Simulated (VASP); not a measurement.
# Te2Mo (R-3m) in VASP: notebook

Te2Mo is run at these levels: PBE, r2SCAN; tasks: single point.

Program: VASP 6.6.1. These are calculated values, not measurements. Logs are shortened: lines on timing, memory, paths and dates and some standing lists are left out, and cuts for length are marked.

## 1. The cell of the first run

It takes space group R-3m (No. 166, trigonal). The conventional cell has a = 3.502 Å, b = 3.502 Å, c = 21.206 Å, α = 90.00°, β = 90.00°, γ = 120.00°. Mo (site symmetry -3m) has 6 Te at 2.73 Å and 6 Mo at 3.50 Å within 3.6 Å. Within 3.6 Å of Te (site symmetry 3m) lie 3 Mo at 2.73 Å and 6 Te at 3.50 Å.

## 2. Single point, PBE

File INCAR:

```
SYSTEM = Te2Mo
ALGO = Normal ; EDIFF = 1E-6
ENCUT = 500 ; GGA = PE
GGA_COMPAT = .False. ; ISIF = 2
ISMEAR = -1 ; LASPH = .True.
LCHARG = .False. ; LREAL = .False.
LWAVE = .False. ; NBANDS = 20
NELM = 120 ; PREC = Accurate
SIGMA = 0.02
```

File KPOINTS:

```
k-points
0
Gamma
  6 6 6
  0 0 0
```

File POSCAR:

```
Te2Mo
1.0
    1.7509539892      1.0109137570      7.0687660250
   -1.7509539892      1.0109137570      7.0687660250
    0.0000000000     -2.0218275140      7.0687660250
Mo Te
1 2
Direct
    0.0000000000      0.0000000000      0.0000000000
    0.2465646678      0.2465646678      0.2465646678
    0.7534353322      0.7534353322      0.7534353322
```

Potentials or basis: VASP PAW PBE potentials, release 64 (Mo_sv, Te).

Started as:

```console
$ cat potpaw_PBE.64/Mo_sv/POTCAR potpaw_PBE.64/Te/POTCAR > POTCAR
$ mpirun -np 1 vasp_std > vasp.out
```

OUTCAR:

```text
SYSTEM = Te2Mo
   EDIFF = 1E-6
   ENCUT = 500
   GGA = PE
   ISIF = 2
   ISMEAR = -1
   LASPH = .True.
   LREAL = .False.
   NELM = 120
   PREC = Accurate

 ion  position               nearest neighbor table
   1  0.000  0.000  0.000-   3 2.73   2 2.73   3 2.73   3 2.73   2 2.73   2 2.73
   2  0.247  0.247  0.247-   1 2.73   1 2.73   1 2.73
   3  0.753  0.753  0.753-   1 2.73   1 2.73   1 2.73

  LATTYP: Found a trigonal (rhomboedric) cell.
 ALAT       =     7.3522268472
 COS(alpha) =     0.8865664126

  Lattice vectors:

 A1 = (   1.7509539892,   1.0109137570,   7.0687660250)
 A2 = (  -1.7509539892,   1.0109137570,   7.0687660250)
 A3 = (   0.0000000000,  -2.0218275140,   7.0687660250)

Analysis of symmetry for initial positions (statically):
=====================================================================
 Subroutine PRICEL returns:
 Original cell was already a primitive cell.

 Routine SETGRP: Setting up the symmetry group for a
 trigonal (rhombohedral) supercell.

 Subroutine GETGRP returns: Found 12 space group operations
 (whereof 12 operations were pure point group operations)
 out of a pool of 12 trial point group operations.

The static configuration has the point symmetry D_3d.

Analysis of symmetry for dynamics (positions and initial velocities):
=====================================================================
 Subroutine PRICEL returns:
 Original cell was already a primitive cell.

 Routine SETGRP: Setting up the symmetry group for a
 trigonal (rhombohedral) supercell.

 Subroutine GETGRP returns: Found 12 space group operations
 (whereof 12 operations were pure point group operations)
 out of a pool of 12 trial point group operations.

The dynamic configuration has the point symmetry D_3d.

 Subroutine INISYM returns: Found 12 space group operations
 (whereof 12 operations are pure point group operations),
 and found     1 'primitive' translations

----------------------------------------------------------------------------------------

                                     Primitive cell

  volume of cell :      75.0730

  direct lattice vectors                    reciprocal lattice vectors
     1.750953989  1.010913757  7.068766025     0.285558617  0.164867345  0.047155802
    -1.750953989  1.010913757  7.068766025    -0.285558617  0.164867345  0.047155802
     0.000000000 -2.021827514  7.068766025     0.000000000 -0.329734689  0.047155802

  length of vectors
     7.352226847  7.352226847  7.352226847     0.333089530  0.333089530  0.333089530

  position of ions in fractional coordinates (direct lattice)
     0.000000000  0.000000000  0.000000000
     0.246564668  0.246564668  0.246564668
     0.753435332  0.753435332  0.753435332

  ion indices of the primitive-cell ions
   primitive index   ion index
                 1           1
                 2           2
                 3           3

----------------------------------------------------------------------------------------

 KPOINTS: k-points

Automatic generation of k-mesh.
 Grid dimensions read from file:
 generate k-points for:    6    6    6

 Generating k-lattice:

  Cartesian coordinates                     Fractional coordinates (reciprocal lattice)
     0.047593103  0.027477891  0.007859300     0.166666667 -0.000000000 -0.000000000
    -0.047593103  0.027477891  0.007859300    -0.000000000  0.166666667 -0.000000000
     0.000000000 -0.054955782  0.007859300    -0.000000000 -0.000000000  0.166666667

  Length of vectors
     0.055514922  0.055514922  0.055514922

  Shift w.r.t. Gamma in fractional coordinates (k-lattice)
     0.000000000  0.000000000  0.000000000

 Subroutine IBZKPT returns following result:
 ===========================================

 Found     32 irreducible k-points:

 Following reciprocal coordinates:
            Coordinates               Weight
  0.000000  0.000000  0.000000      1.000000
  0.166667 -0.000000  0.000000      6.000000
  0.333333 -0.000000  0.000000      6.000000
  0.500000  0.000000  0.000000      3.000000
  0.166667  0.166667  0.000000      6.000000
  0.333333  0.166667  0.000000     12.000000
[... 16 lines left out ...]
  0.500000  0.500000  0.166667      6.000000
 -0.333333  0.500000  0.166667     12.000000
 [... further k-points ...]
   k-points           NKPTS =     32   k-points in BZ     NKDIM =     32   number of bands    NBANDS=     20
   number of dos      NEDOS =    301   number of ions     NIONS =      3
   total plane-waves  NPLWV = 157464
   dimension x,y,z NGX =    54 NGY =   54 NGZ =   54
   dimension x,y,z NGXF=   108 NGYF=  108 NGZF=  108
   ions per type =               1   2
   NGX,Y,Z   is equivalent  to a cutoff of  12.21, 12.21, 12.21 a.u.
   NGXF,Y,Z  is equivalent  to a cutoff of  24.42, 24.42, 24.42 a.u.
 SYSTEM =  Te2Mo
   PREC   = accura    normal or accurate (medium, high low for compatibility)
   ISTART =      0    job   : 0-new  1-cont  2-samecut
   ICHARG =      2    charge: 1-file 2-atom 10-const
   ISPIN  =      1    spin polarized calculation?
   LNONCOLLINEAR =      F non collinear calculations
   LSORBIT =      F    spin-orbit coupling
   LASPH  =      T    aspherical Exc in radial PAW
   ENCUT  =  500.0 eV  36.75 Ry    6.06 a.u.  13.40 13.40 13.40*2*pi/ulx,y,z
   NELM   =    120;   NELMIN=  2; NELMDL= -5     # of ELM steps
   EDIFF  = 0.1E-05   stopping-criterion for ELM
   LREAL  =      F    real-space projection
   EDIFFG = 0.1E-04   stopping-criterion for IOM
   NSW    =      0    number of steps for IOM
   IBRION =     -1    ionic relax: 0-MD 1-quasi-New 2-CG
   NFREE  =      0    steps in history (QN), initial steepest desc. (CG)
   ISIF   =      2    stress and relaxation
   ISYM   =      2    0-nonsym 1-usesym 2-fastsym
   POTIM  = 0.5000    time-step for ionic-motion
   TEBEG  =    0.0;   TEEND  =   0.0 temperature during run
   PSTRESS=    0.0 pullay stress
   NELECT =      26.0000    total number of electrons
   NUPDOWN=      -1.0000    fix difference up-down
   EMIN   =  10.00;   EMAX   =-10.00  energy-range for DOS
   EFERMI =   0.00;   METHOD = LEGACY
   ISMEAR =    -1;   SIGMA  =   0.02  broadening in eV -4-tet -1-fermi 0-gaus
   EFERMI_NEDOS =   21; number of points for ismear=-14 and -15
   IALGO  =     38    algorithm
   IMIX   =      4    mixing-type and parameters
     AMIX     =   0.40;   BMIX     =  1.00
     AMIX_MAG =   1.60;   BMIX_MAG =  1.00
  volume/ion in A,a.u.               =      25.02       168.87
  Fermi-wavevector in a.u.,A,eV,Ry     =   1.149665  2.172552 17.983229  1.321730
  Thomas-Fermi vector in A             =   2.286334
   LORBIT       =      0    0 simple, 1 ext, 2 COOP (PROOUT), +10 PAW based schemes
   GGA     = PE    functional components
   LHFCALC =     F    Hartree Fock is set to
   AEXX    =    0.0000 exact exchange contribution
   IVDW    =     0    specifies the selected vdW correction
   LEPSILON=     F    determine dielectric tensor
   LRPA    =     F    only Hartree local field effects (RPA)
 non-spin polarized calculation
  energy-cutoff  :      500.00
  volume of cell :       75.07
 maximum number of plane-waves:      1930
 NGX is ok and might be reduce to    54

 number of electron      25.9999999 magnetization

 Free energy of the ion-electron system (eV)
  ---------------------------------------------------
  ext. energy  EPLUGINS =         0.00000000
  ---------------------------------------------------
  free energy    TOTEN  =       -17.54130996 eV

  energy without entropy =      -17.53931101  energy(sigma->0) =      -17.54031048

 E-fermi :   8.5638     XC(G=0): -10.4586

 val. band max:        8.5481020021   @ k =  -0.1667   0.5000   0.1667
 cond. band min:       8.5643082577   @ k =  -0.3333   0.5000   0.3333
 fundamental gap:      0.0162062556
 Fermi energy:         8.5638095803

 k-point     1 :       0.0000    0.0000    0.0000
  band No.  band energies     occupation
      1     -52.7223      2.00000
      2     -26.8394      2.00000
      3     -26.7801      2.00000
      4     -26.7801      2.00000
      5      -4.8799      2.00000
      6      -3.6626      2.00000
[... 12 lines left out ...]
     19      14.5406      0.00000
     20      16.8036      0.00000

 k-point     2 :       0.1667   -0.0000    0.0000
  band No.  band energies     occupation
      1     -52.7197      2.00000
      2     -26.8322      2.00000
      3     -26.8137      2.00000
      4     -26.7880      2.00000
      5      -4.4713      2.00000
      6      -3.4283      2.00000
[... 12 lines left out ...]
     19      15.3245      0.00000
     20      16.2701      0.00000

 k-point     3 :       0.3333   -0.0000    0.0000
  band No.  band energies     occupation
      1     -52.7146      2.00000
      2     -26.8805      2.00000
      3     -26.8174      2.00000
      4     -26.8037      2.00000
      5      -3.4382      2.00000
      6      -2.8119      2.00000
[... 12 lines left out ...]
     19      14.4166      0.00000
     20      14.6972      0.00000

 k-point     4 :       0.5000    0.0000    0.0000
  band No.  band energies     occupation
      1     -52.7120      2.00000
      2     -26.9135      2.00000
      3     -26.8116      2.00000
      4     -26.8100      2.00000
      5      -2.7908      2.00000
      6      -2.2566      2.00000
[... 12 lines left out ...]
     19      13.6110      0.00000
     20      14.1158      0.00000

 k-point     5 :       0.1667    0.1667    0.0000
  band No.  band energies     occupation
      1     -52.7197      2.00000
      2     -26.8322      2.00000
      3     -26.8137      2.00000
      4     -26.7880      2.00000
      5      -4.4508      2.00000
      6      -3.4618      2.00000
[... 12 lines left out ...]
     19      15.3212      0.00000
     20      16.4430      0.00000
[... 353 lines left out ...]
      6      -2.4028      2.00000
[... 12 lines left out ...]
     19      14.3317      0.00000
     20      15.7497      0.00000

 k-point    22 :      -0.1667    0.3333    0.1667
  band No.  band energies     occupation
      1     -52.7120      2.00000
      2     -26.8963      2.00000
      3     -26.8290      2.00000
      4     -26.8100      2.00000
      5      -2.6698      2.00000
      6      -2.4791      2.00000
[... 12 lines left out ...]
     19      13.9746      0.00000
     20      15.7152      0.00000

 k-point    23 :       0.5000    0.5000    0.1667
  band No.  band energies     occupation
      1     -52.7146      2.00000
      2     -26.8805      2.00000
      3     -26.8174      2.00000
      4     -26.8037      2.00000
      5      -3.1756      2.00000
      6      -3.1127      2.00000
[... 12 lines left out ...]
     19      14.0853      0.00000
     20      15.3136      0.00000

 k-point    24 :      -0.3333    0.5000    0.1667
  band No.  band energies     occupation
      1     -52.7120      2.00000
      2     -26.8963      2.00000
      3     -26.8290      2.00000
      4     -26.8100      2.00000
      5      -2.6610      2.00000
      6      -2.4760      2.00000
[... 12 lines left out ...]
     19      13.9219      0.00000
     20      15.5135      0.00000

 [... further k-points ...]

------------------------ aborting loop because EDIFF is reached ----------------------------------------

  FORCE on cell =-STRESS in cart. coord.  units (eV):
  Direction    XX          YY          ZZ          XY          YZ          ZX
  --------------------------------------------------------------------------------------
  -------------------------------------------------------------------------------------
  Total        0.5849573      0.5849573      1.4217377      0.0000000     -0.0000000      0.0000000
  in kB       12.4839214     12.4839214     30.3421510      0.0000000     -0.0000000      0.0000000
  external PRESSURE =      18.4366646 kB  Pullay stress =       0.0000000 kB

 VOLUME and BASIS-vectors are now :
 -----------------------------------------------------------------------------
  energy-cutoff  :      500.00
  volume of cell :       75.07
      direct lattice vectors                 reciprocal lattice vectors
     1.750953989  1.010913757  7.068766025     0.285558617  0.164867345  0.047155802
    -1.750953989  1.010913757  7.068766025    -0.285558617  0.164867345  0.047155802
     0.000000000 -2.021827514  7.068766025     0.000000000 -0.329734689  0.047155802

 POSITION                                       TOTAL-FORCE (eV/Angst)
 -----------------------------------------------------------------------------------
      0.00000      0.00000      0.00000         0.000000      0.000000     -0.000000
      0.00000      0.00000      5.22872         0.000000     -0.000000     -0.268756
      0.00000      0.00000     15.97757         0.000000      0.000000      0.268756
 -----------------------------------------------------------------------------------
    total drift:                               -0.000000     -0.000000     -0.000000

  FREE ENERGIE OF THE ION-ELECTRON SYSTEM (eV)
  ---------------------------------------------------
  free  energy   TOTEN  =       -17.5413099560 eV

  energy  without entropy=      -17.5393110067  energy(sigma->0) =      -17.54031048
```

It took 3.4 min on 1 thread of Intel Xeon 8481C, shared host; peak memory 0.39 GiB.

Results:

```
Free energy            : -17.5413 eV
Pressure               : 1.8 GPa
Largest force          : 0.269 eV/Å
Band gap on the k mesh : 0.02 eV (least direct gap 0.39 eV)
```

Forces on the atoms (eV/Å):
```
Mo   0.000  0.000  0.000
Te   0.000  0.000 -0.269
Te   0.000  0.000  0.269
```

Levels at points of the mesh, in eV from the valence-band top:
```tsv
k point	band 11	band 12	band 13	band 14	band 15	band 16
(0.00, 0.00, 0.00)	-1.11	-0.73	-0.73	1.53	1.53	3.54
(0.50, 0.00, 0.00)	-2.29	-1.77	-0.47	0.74	1.25	2.63
(0.50, 0.50, 0.00)	-2.40	-1.97	-0.80	0.74	0.99	3.23
(0.50, 0.50, 0.50)	-0.73	-0.73	-0.53	1.35	1.35	3.76
```

Caveat: spin-orbit coupling is left out, which moves the levels of the heavy elements.

## 3. Single point, r2SCAN

POSCAR is that of step 2.

File INCAR.step1:

```
  ALGO = Normal
  EDIFF = 1E-5
  ENCUT = 550
  GGA = PE
  GGA_COMPAT = F
  ISMEAR = -1
  LASPH = T
  LCHARG = F
  LREAL = F
  LWAVE = T
  NBANDS = 20
  NELM = 120
  PREC = Accurate
  SIGMA = 0.02
```

File INCAR.step2:

```
  ALGO = Normal
  EDIFF = 1E-6
  ENCUT = 550
  GGA_COMPAT = F
  ISIF = 2
  ISMEAR = -1
  ISTART = 1
  LASPH = T
  LCHARG = T
  LELF = T
  LMIXTAU = T
  LREAL = F
  LVHAR = T
  LWAVE = F
  METAGGA = R2SCAN
  NBANDS = 20
  NELM = 120
  PREC = Accurate
  SIGMA = 0.02
```

File KPOINTS:

```
k-points
0
Gamma
  6 6 6
```

Potentials or basis: VASP PAW PBE potentials, release 64 (Mo_sv, Te).

Started as:

```console
$ cat potpaw_PBE.64/Mo_sv/POTCAR potpaw_PBE.64/Te/POTCAR > POTCAR
$ cp INCAR.step1 INCAR
$ mpirun -np 1 vasp_std > vasp.out
$ cp INCAR.step2 INCAR
$ mpirun -np 1 vasp_std > vasp.out
```

Run time: 12 min. Hardware: 1 thread of Intel Xeon 8481C, shared host; peak memory 0.49 GiB.

The run converged. Its results:

- Free energy: -77.2891 eV
- Pressure: 1.3 GPa
- Largest force: 0.009 eV/Å
- Band gap on the k mesh: 0.03 eV (least direct gap 0.39 eV)

Forces in eV/Å, atoms in the order of the input:
```
Mo   0.000  0.000  0.000
Te   0.000  0.000 -0.009
Te   0.000  0.000  0.009
```

Stress tensor (GPa, compression positive):
```
1.28 0.00 0.00
0.00 1.28 0.00
0.00 0.00 1.40
```

Levels at points of the mesh, in eV from the valence-band top:
```tsv
k point	band 11	band 12	band 13	band 14	band 15	band 16
(0.00, 0.00, 0.00)	-1.30	-0.83	-0.83	1.51	1.51	3.66
(0.50, 0.00, 0.00)	-2.50	-1.87	-0.61	0.76	1.33	2.82
(0.50, 0.50, 0.00)	-2.64	-2.07	-0.95	0.76	1.08	3.45
(0.50, 0.50, 0.50)	-0.83	-0.83	-0.57	1.32	1.32	3.89
```

Caveat: the PAW data sets were made with another functional, which shifts forces and pressure a little; spin-orbit coupling is left out, which moves the levels of the heavy elements. A k mesh can miss the band edges.
